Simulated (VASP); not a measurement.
NiMoIrPdW, 5 atoms in the cell. The typed cell holds 5 atoms: a = 4.117 Å, b = 4.117 Å, c = 5.446 Å, α = 90.00°, β = 90.00°, γ = 120.00°. 

```yaml
Program: VASP 6.6.1
Task: single point
Functional: PBE
Potentials_or_basis: VASP PAW PBE potentials, release 64 (Ni, Mo_sv, Pd, Ir, W_sv)
Cutoff: 520 eV
k_mesh: 3 × 3 × 2
Occupations: fermi-dirac, width 0.05 eV
Spin: collinear spin, ferromagnetic start
Starting_moments: "[1.0, 1.0, 0.0, 0.6, 0.0] μB"
Dipole_correction: no
Further_INCAR_settings: ALGO = Normal; EDIFF = 1e-06; NBANDS = 40
```

Potentials or basis: VASP PAW PBE potentials, release 64 (Ni, Mo_sv, Pd, Ir, W_sv).

Command:

```bash
$ cat potpaw_PBE.64/Ni/POTCAR potpaw_PBE.64/Mo_sv/POTCAR potpaw_PBE.64/Pd/POTCAR potpaw_PBE.64/Ir/POTCAR potpaw_PBE.64/W_sv/POTCAR > POTCAR
$ mpirun -np 1 vasp_std > vasp.out
```

Hardware: 1 thread of Intel Xeon 8481C, on a shared host.

Question: How long does it take, and how much memory?

Answer: It took 90 s on 1 thread of Intel Xeon 8481C, on a shared host, peak memory 0.27 GiB. Counts: scf iterations 18, k points 10.
